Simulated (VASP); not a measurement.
# Rb3NbS3 (P6/mmm) in VASP: further runs

Runs on Rb3NbS3. Level: PBE. Tasks: single point.

All numbers are computed with VASP 6.6.1; they aren't measurements. Logs are shortened: lines on timing, memory, paths and dates and some standing lists are left out, and cuts for length are marked.

### 1 The cell of the first run

Symmetry: P6/mmm, No. 191, hexagonal system. The conventional cell has a = 10.726 Å, b = 10.726 Å, c = 4.572 Å, α = 90.00°, β = 90.00°, γ = 120.00°. Rb (site symmetry mmm) has 2 S at 3.10 Å within 4.1 Å. Within 3.0 Å of Nb (site symmetry 6/mmm) lie 2 S at 2.29 Å. S (site symmetry -6m2) has 3 Rb at 3.10 Å within 4.1 Å. Within 3.0 Å of S (site symmetry 6/mmm) lie 2 Nb at 2.29 Å.

The cell was generated, and may not be a known phase.

### 2 Single point, PBE

INCAR reads:

```
SYSTEM = Rb3NbS3
PREC = Accurate
ENCUT = 500
EDIFF = 1E-6
ISMEAR = 0
SIGMA = 0.15
LREAL = .False.
LASPH = .True.
NELM = 120
ALGO = Normal
ISIF = 2
LWAVE = .False.
LCHARG = .False.
GGA = PE
NBANDS = 38
GGA_COMPAT = .False.
```

KPOINTS reads:

```
regular mesh
0
Gamma
  2 2 3
  0 0 0
```

POSCAR reads:

```
Rb3NbS3
1.0
   10.7258162955     -0.0000000042      0.0000000000
   -5.3629081441      9.2888293903      0.0000000000
    0.0000000000      0.0000000000      4.5721856062
Rb Nb S
3 1 3
Direct
    0.5000000000      0.0000000000      0.0000000000
    0.0000000000      0.5000000000      0.0000000000
    0.5000000000      0.5000000000      0.0000000000
    0.0000000000      0.0000000000      0.0000000000
    0.3333333333      0.6666666667      0.0000000000
    0.6666666667      0.3333333333      0.0000000000
    0.0000000000      0.0000000000      0.5000000000
```

Potentials or basis: VASP PAW PBE potentials, release 64 (Rb_sv, Nb_sv, S).

Run with:

```
$ cat potpaw_PBE.64/Rb_sv/POTCAR potpaw_PBE.64/Nb_sv/POTCAR potpaw_PBE.64/S/POTCAR > POTCAR
$ mpirun -np 1 vasp_std > vasp.out
```

OUTCAR:

```text
SYSTEM = Rb3NbS3
   PREC = Accurate
   ENCUT = 500
   EDIFF = 1E-6
   ISMEAR = 0
   LREAL = .False.
   LASPH = .True.
   NELM = 120
   ISIF = 2
   GGA = PE

 ion  position               nearest neighbor table
   1  0.500  0.000  0.000-   5 3.10   6 3.10   3 5.36   3 5.36   2 5.36   2 5.36
   2  0.000  0.500  0.000-   5 3.10   6 3.10   1 5.36   1 5.36   3 5.36   3 5.36
   3  0.500  0.500  0.000-   5 3.10   6 3.10   1 5.36   1 5.36   2 5.36   2 5.36
   4  0.000  0.000  0.000-   7 2.29   7 2.29
   5  0.333  0.667  0.000-   1 3.10   2 3.10   3 3.10
   6  0.667  0.333  0.000-   1 3.10   2 3.10   3 3.10
   7  0.000  0.000  0.500-   4 2.29   4 2.29

  LATTYP: Found a hexagonal cell.
 ALAT       =    10.7258162955
 C/A-ratio  =     0.4262785675

  Lattice vectors:

 A1 = (  10.7258162955,  -0.0000000042,   0.0000000000)
 A2 = (  -5.3629081441,   9.2888293903,   0.0000000000)
 A3 = (   0.0000000000,   0.0000000000,   4.5721856062)

Analysis of symmetry for initial positions (statically):
=====================================================================
 Subroutine PRICEL returns:
 Original cell was already a primitive cell.

 Routine SETGRP: Setting up the symmetry group for a
 hexagonal supercell.

 Subroutine GETGRP returns: Found 24 space group operations
 (whereof 24 operations were pure point group operations)
 out of a pool of 24 trial point group operations.

The static configuration has the point symmetry D_6h.

Analysis of symmetry for dynamics (positions and initial velocities):
=====================================================================
 Subroutine PRICEL returns:
 Original cell was already a primitive cell.

 Routine SETGRP: Setting up the symmetry group for a
 hexagonal supercell.

 Subroutine GETGRP returns: Found 24 space group operations
 (whereof 24 operations were pure point group operations)
 out of a pool of 24 trial point group operations.

The dynamic configuration has the point symmetry D_6h.

 Subroutine INISYM returns: Found 24 space group operations
 (whereof 24 operations are pure point group operations),
 and found     1 'primitive' translations

----------------------------------------------------------------------------------------

                                     Primitive cell

  volume of cell :     455.5281

  direct lattice vectors                    reciprocal lattice vectors
    10.725816295 -0.000000004  0.000000000     0.093232997  0.053828096  0.000000000
    -5.362908144  9.288829390  0.000000000     0.000000000  0.107656192  0.000000000
     0.000000000  0.000000000  4.572185606     0.000000000  0.000000000  0.218713781

  length of vectors
    10.725816295 10.725816295  4.572185606     0.107656192  0.107656192  0.218713781

  position of ions in fractional coordinates (direct lattice)
     0.500000000  0.000000000  0.000000000
     0.000000000  0.500000000  0.000000000
     0.500000000  0.500000000  0.000000000
     0.000000000  0.000000000  0.000000000
     0.333333333  0.666666667  0.000000000
     0.666666667  0.333333333  0.000000000
     0.000000000  0.000000000  0.500000000

  ion indices of the primitive-cell ions
   primitive index   ion index
                 1           1
                 2           2
                 3           3
                 4           4
                 5           5
                 6           6
                 7           7

----------------------------------------------------------------------------------------

 KPOINTS: regular mesh

Automatic generation of k-mesh.
 Grid dimensions read from file:
 generate k-points for:    2    2    3

 Generating k-lattice:

  Cartesian coordinates                     Fractional coordinates (reciprocal lattice)
     0.046616499  0.026914048  0.000000000     0.500000000  0.000000000  0.000000000
     0.000000000  0.053828096  0.000000000     0.000000000  0.500000000  0.000000000
     0.000000000  0.000000000  0.072904594     0.000000000  0.000000000  0.333333333

  Length of vectors
     0.053828096  0.053828096  0.072904594

  Shift w.r.t. Gamma in fractional coordinates (k-lattice)
     0.000000000  0.000000000  0.000000000

 Subroutine IBZKPT returns following result:
 ===========================================

 Found      4 irreducible k-points:

 Following reciprocal coordinates:
            Coordinates               Weight
  0.000000  0.000000  0.000000      1.000000
  0.500000  0.000000  0.000000      3.000000
  0.000000  0.000000  0.333333      2.000000
  0.500000  0.000000  0.333333      6.000000
   k-points           NKPTS =      4   k-points in BZ     NKDIM =      4   number of bands    NBANDS=     38
   number of dos      NEDOS =    301   number of ions     NIONS =      7
   total plane-waves  NPLWV = 230400
   dimension x,y,z NGX =    80 NGY =   80 NGZ =   36
   dimension x,y,z NGXF=   160 NGYF=  160 NGZF=   72
   ions per type =               3   1   3
   NGX,Y,Z   is equivalent  to a cutoff of  12.40, 12.40, 13.09 a.u.
   NGXF,Y,Z  is equivalent  to a cutoff of  24.80, 24.80, 26.18 a.u.
 SYSTEM =  Rb3NbS3
   PREC   = accura    normal or accurate (medium, high low for compatibility)
   ISTART =      0    job   : 0-new  1-cont  2-samecut
   ICHARG =      2    charge: 1-file 2-atom 10-const
   ISPIN  =      1    spin polarized calculation?
   LNONCOLLINEAR =      F non collinear calculations
   LSORBIT =      F    spin-orbit coupling
   LASPH  =      T    aspherical Exc in radial PAW
   ENCUT  =  500.0 eV  36.75 Ry    6.06 a.u.  19.56 19.56  8.34*2*pi/ulx,y,z
   NELM   =    120;   NELMIN=  2; NELMDL= -5     # of ELM steps
   EDIFF  = 0.1E-05   stopping-criterion for ELM
   LREAL  =      F    real-space projection
   EDIFFG = 0.1E-04   stopping-criterion for IOM
   NSW    =      0    number of steps for IOM
   IBRION =     -1    ionic relax: 0-MD 1-quasi-New 2-CG
   NFREE  =      0    steps in history (QN), initial steepest desc. (CG)
   ISIF   =      2    stress and relaxation
   ISYM   =      2    0-nonsym 1-usesym 2-fastsym
   POTIM  = 0.5000    time-step for ionic-motion
   TEBEG  =    0.0;   TEEND  =   0.0 temperature during run
   PSTRESS=    0.0 pullay stress
   NELECT =      58.0000    total number of electrons
   NUPDOWN=      -1.0000    fix difference up-down
   EMIN   =  10.00;   EMAX   =-10.00  energy-range for DOS
   EFERMI =   0.00;   METHOD = LEGACY
   ISMEAR =     0;   SIGMA  =   0.15  broadening in eV -4-tet -1-fermi 0-gaus
   EFERMI_NEDOS =   21; number of points for ismear=-14 and -15
   IALGO  =     38    algorithm
   IMIX   =      4    mixing-type and parameters
     AMIX     =   0.40;   BMIX     =  1.00
     AMIX_MAG =   1.60;   BMIX_MAG =  1.00
  volume/ion in A,a.u.               =      65.08       439.15
  Fermi-wavevector in a.u.,A,eV,Ry     =   0.823593  1.556364  9.228896  0.678305
  Thomas-Fermi vector in A             =   1.935130
   LORBIT       =      0    0 simple, 1 ext, 2 COOP (PROOUT), +10 PAW based schemes
   GGA     = PE    functional components
   LHFCALC =     F    Hartree Fock is set to
   AEXX    =    0.0000 exact exchange contribution
   IVDW    =     0    specifies the selected vdW correction
   LEPSILON=     F    determine dielectric tensor
   LRPA    =     F    only Hartree local field effects (RPA)
 non-spin polarized calculation
 Gauss-broadening in eV      SIGMA  =   0.15
  energy-cutoff  :      500.00
  volume of cell :      455.53
 maximum number of plane-waves:     11603
 NGX is ok and might be reduce to    80

 number of electron      57.9999997 magnetization

 Free energy of the ion-electron system (eV)
  ---------------------------------------------------
  ext. energy  EPLUGINS =         0.00000000
  ---------------------------------------------------
  free energy    TOTEN  =       -24.03782428 eV

  energy without entropy =      -23.75075738  energy(sigma->0) =      -23.89429083

 E-fermi :  -1.1023     XC(G=0):  -5.3694

 val. band max:       -1.1456929982   @ k =   0.0000   0.0000   0.3333
 cond. band min:      -1.0977704866   @ k =   0.0000   0.0000   0.0000
 fundamental gap:      0.0479225116
 Fermi energy:        -1.1022629874

 k-point     1 :       0.0000    0.0000    0.0000
  band No.  band energies     occupation
      1     -56.5394      2.00000
      2     -32.7940      2.00000
      3     -32.7940      2.00000
      4     -32.3235      2.00000
      5     -27.8329      2.00000
      6     -27.8313      2.00000
[... 30 lines left out ...]
     37       2.1702      0.00000
     38       2.1702      0.00000

 k-point     2 :       0.5000    0.0000    0.0000
  band No.  band energies     occupation
      1     -56.5394      2.00000
      2     -32.7940      2.00000
      3     -32.7940      2.00000
      4     -32.3235      2.00000
      5     -27.8324      2.00000
      6     -27.8318      2.00000
[... 30 lines left out ...]
     37       2.4900      0.00000
     38       2.7426      0.00000

 k-point     3 :       0.0000    0.0000    0.3333
  band No.  band energies     occupation
      1     -56.5389      2.00000
      2     -32.7935      2.00000
      3     -32.7935      2.00000
      4     -32.3480      2.00000
      5     -27.8291      2.00000
      6     -27.8275      2.00000
[... 30 lines left out ...]
     37       2.9571      0.00000
     38       2.9571      0.00000

 k-point     4 :       0.5000    0.0000    0.3333
  band No.  band energies     occupation
      1     -56.5389      2.00000
      2     -32.7935      2.00000
      3     -32.7935      2.00000
      4     -32.3480      2.00000
      5     -27.8285      2.00000
      6     -27.8280      2.00000
[... 30 lines left out ...]
     37       3.1458      0.00000
     38       3.3171      0.00000

------------------------ aborting loop because EDIFF is reached ----------------------------------------

  FORCE on cell =-STRESS in cart. coord.  units (eV):
  Direction    XX          YY          ZZ          XY          YZ          ZX
  --------------------------------------------------------------------------------------
  -------------------------------------------------------------------------------------
  Total       -0.1236695     -0.1236695      0.0881293     -0.0000000      0.0000000     -0.0000000
  in kB       -0.4349686     -0.4349686      0.3099672     -0.0000000      0.0000000     -0.0000000
  external PRESSURE =      -0.1866567 kB  Pullay stress =       0.0000000 kB

 VOLUME and BASIS-vectors are now :
 -----------------------------------------------------------------------------
  energy-cutoff  :      500.00
  volume of cell :      455.53
      direct lattice vectors                 reciprocal lattice vectors
    10.725816295 -0.000000004  0.000000000     0.093232997  0.053828096  0.000000000
    -5.362908144  9.288829390  0.000000000     0.000000000  0.107656192  0.000000000
     0.000000000  0.000000000  4.572185606     0.000000000  0.000000000  0.218713781

 POSITION                                       TOTAL-FORCE (eV/Angst)
 -----------------------------------------------------------------------------------
      5.36291     -0.00000      0.00000         0.000000      0.000000     -0.000000
     -2.68145      4.64441      0.00000         0.000000      0.000000     -0.000000
      2.68145      4.64441      0.00000         0.000000      0.000000     -0.000000
      0.00000      0.00000      0.00000         0.000000      0.000000     -0.000000
      0.00000      6.19255      0.00000         0.000000      0.000000      0.000000
      5.36291      3.09628      0.00000        -0.000000     -0.000000     -0.000000
      0.00000      0.00000      2.28609         0.000000      0.000000     -0.000000
 -----------------------------------------------------------------------------------
    total drift:                               -0.000000      0.000000      0.000000

  FREE ENERGIE OF THE ION-ELECTRON SYSTEM (eV)
  ---------------------------------------------------
  free  energy   TOTEN  =       -24.0378242838 eV

  energy  without entropy=      -23.7507573832  energy(sigma->0) =      -23.89429083
```

Wall time 2.2 min (1 thread of Intel Xeon 8481C, shared host); peak memory 0.54 GiB.

Results:

```
Free energy            : -24.0378 eV
Pressure               : 0.0 GPa
Band gap on the k mesh : zero (bands 29 and 30 overlap by 0.02 eV)
```

Caveat: the k points lie up to 0.46 Å⁻¹ apart.

### 3 Single point, PBE

This run uses another cell than the first one, of 69.82 Å³/atom.

INCAR reads:

```
SYSTEM = Rb3NbS3
ALGO = Normal
EDIFF = 1E-6
ENCUT = 500
GGA = PE
GGA_COMPAT = .FALSE.
ISIF = 2
ISMEAR = 0
LASPH = .TRUE.
LCHARG = .FALSE.
LREAL = .FALSE.
LWAVE = .FALSE.
NBANDS = 38
NELM = 120
PREC = Accurate
SIGMA = 0.15
```

KPOINTS reads:

```
k-points
0
G
  3 3 2
  0 0 0
```

POSCAR reads:

```
Rb3NbS3
1.0
    7.8708243625      0.0000000040      0.0000000000
   -3.9354121847      6.8163338446      0.0000000000
    0.0000000000      0.0000000000      9.1100660225
Rb Nb S
3 1 3
Direct
    0.5000000000      0.0000000000      0.0000000000
    0.0000000000      0.5000000000      0.0000000000
    0.5000000000      0.5000000000      0.0000000000
    0.0000000000      0.0000000000      0.0000000000
    0.0000000000      0.0000000000      0.2475053179
    0.0000000000      0.0000000000      0.7524946821
    0.0000000000      0.0000000000      0.5000000000
```

Potentials or basis: VASP PAW PBE potentials, release 64 (Rb_sv, Nb_sv, S).

Run with:

```
$ cat potpaw_PBE.64/Rb_sv/POTCAR potpaw_PBE.64/Nb_sv/POTCAR potpaw_PBE.64/S/POTCAR > POTCAR
$ mpirun -np 1 vasp_std > vasp.out
```

Run time: 3.1 min. Hardware: 1 thread of Intel Xeon 8481C, shared host; peak memory 0.6 GiB.

Results (log left out):

```
Free energy            : -23.4444 eV
Pressure               : 0.0 GPa
Largest force          : 0.046 eV/Å
Band gap on the k mesh : zero (bands 29 and 30 overlap by 0.30 eV)
```

Forces in eV/Å, atoms in the order of the input:
```
Rb   0.000  0.000  0.000
Rb   0.000  0.000  0.000
Rb   0.000  0.000  0.000
Nb   0.000  0.000  0.000
S    0.000  0.000  0.046
S    0.000  0.000 -0.046
S    0.000  0.000  0.000
```

Levels at points of the mesh, in eV from the Fermi level:
| k point | band 26 | band 27 | band 28 | band 29 | band 30 | band 31 | band 32 | band 33 |
| --- | --- | --- | --- | --- | --- | --- | --- | --- |
| (0.00, 0.00, 0.00) | -1.71 | -0.40 | -0.40 | -0.21 | -0.21 | 0.19 | 1.55 | 1.55 |
| (0.00, 0.00, 0.50) | -1.00 | -1.00 | -0.92 | -0.21 | -0.21 | 0.16 | 1.68 | 1.78 |

The gap in the log of VASP goes by the Fermi energy; the results here count the filled bands.